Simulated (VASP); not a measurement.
# Si4P (I4/mmm) in VASP: notebook

The runs below take Si4P through single point, relaxation of cell and atoms, with PBE.

Everything below comes from runs of VASP 6.6.1. Logs are shortened: lines on timing, memory, paths and dates and some standing lists are left out, and cuts for length are marked.

## (1) The cell of the first run

Symmetry: I4/mmm, No. 139, tetragonal system. The conventional cell has a = 4.373 Å, b = 4.373 Å, c = 8.855 Å, α = 90.00°, β = 90.00°, γ = 90.00°. Within 3.2 Å of Si (site symmetry -4m2) lie 8 Si at 2.44 to 3.09 Å and 4 P at 3.11 Å. Within 3.0 Å of Si (site symmetry 4mm) lie 5 Si at 2.27 to 2.44 Å. Within 4.1 Å of P (site symmetry 4/mmm) lie 18 Si at 3.11 to 3.29 Å.

The cell was generated, and may not be a known phase.

## (2) Single point, PBE

INCAR

```
PREC = Accurate ; ENCUT = 520
EDIFF = 1E-7 ; ISMEAR = 0
SIGMA = 0.1 ; LREAL = False
LASPH = True ; NELM = 60
ALGO = Normal ; ISIF = 2
LWAVE = False ; LCHARG = True
GGA = PE ; LELF = True
LVHAR = True ; NBANDS = 18
```

KPOINTS

```
regular mesh
0
Gamma
  6 6 6
```

POSCAR

```
Si4P
1.0
   -2.1865418162      2.1865418162      4.4277310879
    2.1865418162     -2.1865418162      4.4277310879
    2.1865418162      2.1865418162     -4.4277310879
Si P
4 1
Direct
    0.7500000000      0.2500000000      0.5000000000
    0.2500000000      0.7500000000      0.5000000000
    0.6284039498      0.6284039498      0.0000000000
    0.3715960502      0.3715960502      0.0000000000
    0.0000000000      0.0000000000      0.0000000000
```

Potentials or basis: VASP PAW PBE potentials, release 64 (Si, P).

On the command line:

```
> cat potpaw_PBE.64/Si/POTCAR potpaw_PBE.64/P/POTCAR > POTCAR
> mpirun -np 1 vasp_std > vasp.out
```

OUTCAR:

```text
PREC = Accurate
   ENCUT = 520
   EDIFF = 1E-7
   ISMEAR = 0
   LREAL = False
   LASPH = True
   NELM = 60
   ISIF = 2
   GGA = PE

 ion  position               nearest neighbor table
   1  0.750  0.250  0.500-   4 2.44   3 2.44   4 2.44   3 2.44   2 3.09   2 3.09   2 3.09   2 3.09

   2  0.250  0.750  0.500-   4 2.44   3 2.44   4 2.44   3 2.44   1 3.09   1 3.09   1 3.09   1 3.09

   3  0.628  0.628  0.000-   4 2.27   1 2.44   2 2.44   1 2.44   2 2.44
   4  0.372  0.372  0.000-   3 2.27   2 2.44   1 2.44   2 2.44   1 2.44
   5  0.000  0.000  0.000-

  LATTYP: Found a body centered tetragonal cell.
 ALAT       =     4.3730836324
 C/A-ratio  =     2.0249926414

  Lattice vectors:

 A1 = (  -2.1865418162,   2.1865418162,   4.4277310879)
 A2 = (   2.1865418162,  -2.1865418162,   4.4277310879)
 A3 = (   2.1865418162,   2.1865418162,  -4.4277310879)

Analysis of symmetry for initial positions (statically):
=====================================================================
 Subroutine PRICEL returns:
 Original cell was already a primitive cell.

 Routine SETGRP: Setting up the symmetry group for a
 body centered tetragonal supercell.

 Subroutine GETGRP returns: Found 16 space group operations
 (whereof 16 operations were pure point group operations)
 out of a pool of 16 trial point group operations.

The static configuration has the point symmetry D_4h.

Analysis of symmetry for dynamics (positions and initial velocities):
=====================================================================
 Subroutine PRICEL returns:
 Original cell was already a primitive cell.

 Routine SETGRP: Setting up the symmetry group for a
 body centered tetragonal supercell.

 Subroutine GETGRP returns: Found 16 space group operations
 (whereof 16 operations were pure point group operations)
 out of a pool of 16 trial point group operations.

The dynamic configuration has the point symmetry D_4h.

 Subroutine INISYM returns: Found 16 space group operations
 (whereof 16 operations are pure point group operations),
 and found     1 'primitive' translations

----------------------------------------------------------------------------------------

                                     Primitive cell

  volume of cell :      84.6753

[... 87 lines left out ...]
   ICHARG =      2    charge: 1-file 2-atom 10-const
   ISPIN  =      1    spin polarized calculation?
   LNONCOLLINEAR =      F non collinear calculations
   LSORBIT =      F    spin-orbit coupling
   LASPH  =      T    aspherical Exc in radial PAW
   ENCUT  =  520.0 eV  38.22 Ry    6.18 a.u.  10.04 10.04 10.04*2*pi/ulx,y,z
   NELM   =     60;   NELMIN=  2; NELMDL= -5     # of ELM steps
   EDIFF  = 0.1E-06   stopping-criterion for ELM
   LREAL  =      F    real-space projection
   EDIFFG = 0.1E-05   stopping-criterion for IOM
   NSW    =      0    number of steps for IOM
   IBRION =     -1    ionic relax: 0-MD 1-quasi-New 2-CG
   NFREE  =      0    steps in history (QN), initial steepest desc. (CG)
   ISIF   =      2    stress and relaxation
   ISYM   =      2    0-nonsym 1-usesym 2-fastsym
   POTIM  = 0.5000    time-step for ionic-motion
   TEBEG  =    0.0;   TEEND  =   0.0 temperature during run
   PSTRESS=    0.0 pullay stress
   NELECT =      21.0000    total number of electrons
   NUPDOWN=      -1.0000    fix difference up-down
   EMIN   =  10.00;   EMAX   =-10.00  energy-range for DOS
   EFERMI =   0.00;   METHOD = LEGACY
   ISMEAR =     0;   SIGMA  =   0.10  broadening in eV -4-tet -1-fermi 0-gaus
   EFERMI_NEDOS =   21; number of points for ismear=-14 and -15
   IALGO  =     38    algorithm
   IMIX   =      4    mixing-type and parameters
     AMIX     =   0.40;   BMIX     =  1.00
     AMIX_MAG =   1.60;   BMIX_MAG =  1.00
  volume/ion in A,a.u.               =      16.94       114.28
  Fermi-wavevector in a.u.,A,eV,Ry     =   1.028558  1.943694 14.394047  1.057933
  Thomas-Fermi vector in A             =   2.162561
   LORBIT       =      0    0 simple, 1 ext, 2 COOP (PROOUT), +10 PAW based schemes
   GGA     = PE    functional components
   LHFCALC =     F    Hartree Fock is set to
   AEXX    =    0.0000 exact exchange contribution
   IVDW    =     0    specifies the selected vdW correction
   LEPSILON=     F    determine dielectric tensor
   LRPA    =     F    only Hartree local field effects (RPA)
 non-spin polarized calculation
 Gauss-broadening in eV      SIGMA  =   0.10
  energy-cutoff  :      520.00
  volume of cell :       84.68
 maximum number of plane-waves:      2320
   NGX = 21   NGY = 21   NGZ = 21

 number of electron      20.9999999 magnetization

 Free energy of the ion-electron system (eV)
  ---------------------------------------------------
  ext. energy  EPLUGINS =         0.00000000
  ---------------------------------------------------
  free energy    TOTEN  =       -24.27527873 eV

  energy without entropy =      -24.26350263  energy(sigma->0) =      -24.26939068

 E-fermi :   7.5470     XC(G=0): -10.4606

 val. band max:        7.5186434325   @ k =   0.3333   0.1667  -0.0000
 cond. band min:       7.5525842587   @ k =   0.5000   0.0000   0.0000
 fundamental gap:      0.0339408262
 Fermi energy:         7.5470312111

 k-point     1 :       0.0000    0.0000    0.0000
  band No.  band energies     occupation
      1      -5.7046      2.00000
      2      -0.2954      2.00000
      3       1.2232      2.00000
      4       2.1323      2.00000
      5       2.6483      2.00000
      6       2.9757      2.00000
[... 481 lines left out ...]
      5       2.5934      2.00000
      6       3.7055      2.00000
[... 10 lines left out ...]
     17      12.0854      0.00000
     18      12.5481      0.00000

 [... further k-points ...]
[... 5 lines left out ...]
  --------------------------------------------------------------------------------------
  -------------------------------------------------------------------------------------
  Total       -0.0281984     -0.0281984     -0.0361987      0.0000000     -0.0000000      0.0000000
  in kB       -0.5335547     -0.5335547     -0.6849304      0.0000000     -0.0000000      0.0000000
  external PRESSURE =      -0.5840133 kB  Pullay stress =       0.0000000 kB

 VOLUME and BASIS-vectors are now :
 -----------------------------------------------------------------------------
  energy-cutoff  :      520.00
  volume of cell :       84.68
      direct lattice vectors                 reciprocal lattice vectors
    -2.186541816  2.186541816  4.427731088     0.000000000  0.228671593  0.112924654
     2.186541816 -2.186541816  4.427731088     0.228671593  0.000000000  0.112924654
     2.186541816  2.186541816 -4.427731088     0.228671593  0.228671593  0.000000000

 POSITION                                       TOTAL-FORCE (eV/Angst)
 -----------------------------------------------------------------------------------
      0.00000      2.18654      2.21387        -0.000000     -0.000000     -0.000000
      2.18654      0.00000      2.21387        -0.000000     -0.000000     -0.000000
      0.00000      0.00000      5.56481         0.000000      0.000000      0.001595
      0.00000      0.00000      3.29065        -0.000000     -0.000000     -0.001595
      0.00000      0.00000      0.00000        -0.000000     -0.000000      0.000000
 -----------------------------------------------------------------------------------
    total drift:                               -0.000000     -0.000000     -0.000000

  FREE ENERGIE OF THE ION-ELECTRON SYSTEM (eV)
  ---------------------------------------------------
  free  energy   TOTEN  =       -24.2752787283 eV

  energy  without entropy=      -24.2635026264  energy(sigma->0) =      -24.26939068
```

It took 62 s on 1 thread of Oxide Virtual Turin-like, shared host; peak memory 0.2 GiB.

Results:

| Property | Result |
| --- | --- |
| Free energy | -24.2753 eV |
| Pressure | -0.1 GPa |
| Band gap on the k mesh | zero (an odd number of electrons rules out a gap without spin polarisation) |

Caveat: an odd number of electrons without spin polarisation forces a metal; a magnetic or distorted state may lie lower.

## (3) Single point, PBE

This run uses another cell than the first one, of 18.28 Å³/atom.

INCAR

```
PREC = Accurate ; ENCUT = 520
EDIFF = 1E-6 ; ISMEAR = 0
SIGMA = 0.1 ; LREAL = False
LASPH = True ; NELM = 80
ALGO = Normal ; ISIF = 2
LWAVE = False ; LCHARG = False
GGA = PE ; NBANDS = 18
```

KPOINTS

```
Automatic mesh
0
Gamma
  6 6 6
```

POSCAR

```
Si4P
1.0
   -2.0687383500      2.0687383500      5.3399075700
    2.0687383500     -2.0687383500      5.3399075700
    2.0687383500      2.0687383500     -5.3399075700
Si P
4 1
Direct
    0.7500000000      0.2500000000      0.5000000000
    0.2500000000      0.7500000000      0.5000000000
    0.6142181200      0.6142181200      0.0000000000
    0.3857818800      0.3857818800      0.0000000000
    0.0000000000      0.0000000000      0.0000000000
```

Potentials or basis: VASP PAW PBE potentials, release 64 (Si, P).

On the command line:

```
> cat potpaw_PBE.64/Si/POTCAR potpaw_PBE.64/P/POTCAR > POTCAR
> mpirun -np 1 vasp_std > vasp.out
```

OUTCAR:

```text
PREC = Accurate
   ENCUT = 520
   EDIFF = 1E-6
   ISMEAR = 0
   LREAL = False
   LASPH = True
   NELM = 80
   ISIF = 2
   GGA = PE

 ion  position               nearest neighbor table
   1  0.750  0.250  0.500-   4 2.53   3 2.53   4 2.53   3 2.53   2 2.93   2 2.93   2 2.93   2 2.93

   2  0.250  0.750  0.500-   4 2.53   3 2.53   4 2.53   3 2.53   1 2.93   1 2.93   1 2.93   1 2.93

   3  0.614  0.614  0.000-   4 2.44   1 2.53   2 2.53   1 2.53   2 2.53
   4  0.386  0.386  0.000-   3 2.44   2 2.53   1 2.53   2 2.53   1 2.53
   5  0.000  0.000  0.000-
[... 710 lines left out ...]
  -------------------------------------------------------------------------------------
  Total       -3.3098602     -3.3098602     -6.6213939      0.0000000      0.0000000      0.0000000
  in kB      -58.0116696    -58.0116696   -116.0526725      0.0000000      0.0000000      0.0000000
  external PRESSURE =     -77.3586706 kB  Pullay stress =       0.0000000 kB

 VOLUME and BASIS-vectors are now :
 -----------------------------------------------------------------------------
  energy-cutoff  :      520.00
  volume of cell :       91.41
      direct lattice vectors                 reciprocal lattice vectors
    -2.068738350  2.068738350  5.339907570     0.000000000  0.241693204  0.093634580
     2.068738350 -2.068738350  5.339907570     0.241693204  0.000000000  0.093634580
     2.068738350  2.068738350 -5.339907570     0.241693204  0.241693204  0.000000000

 POSITION                                       TOTAL-FORCE (eV/Angst)
 -----------------------------------------------------------------------------------
      0.00000      2.06874      2.66995         0.000000      0.000000      0.000000
      2.06874      0.00000      2.66995         0.000000      0.000000      0.000000
      0.00000      0.00000      6.55974         0.000000      0.000000     -0.246384
      0.00000      0.00000      4.12008        -0.000000     -0.000000      0.246384
      0.00000      0.00000      0.00000         0.000000      0.000000     -0.000000
 -----------------------------------------------------------------------------------
    total drift:                               -0.000000     -0.000000     -0.000000

  FREE ENERGIE OF THE ION-ELECTRON SYSTEM (eV)
  ---------------------------------------------------
  free  energy   TOTEN  =       -23.7653559213 eV

  energy  without entropy=      -23.7418112556  energy(sigma->0) =      -23.75358359
```

Run time: 1.9 min. Hardware: 1 thread of Oxide Virtual Turin-like, shared host; peak memory 0.27 GiB.

Results:

| Property | Result |
| --- | --- |
| Free energy | -23.7654 eV |
| Pressure | -7.7 GPa |
| Largest force | 0.246 eV/Å |
| Band gap on the k mesh | zero (an odd number of electrons rules out a gap without spin polarisation) |

Forces in eV/Å, atoms in the order of the input:
```
Si   0.000  0.000  0.000
Si   0.000  0.000  0.000
Si   0.000  0.000 -0.246
Si   0.000  0.000  0.246
P    0.000  0.000  0.000
```

Caveat: the stress differs along the axes, from -12 to -6 GPa; an odd number of electrons without spin polarisation forces a metal; a magnetic or distorted state may lie lower.

[end of part 1 of 2]

The gap in the log of VASP goes by the Fermi energy; the results here count the filled bands.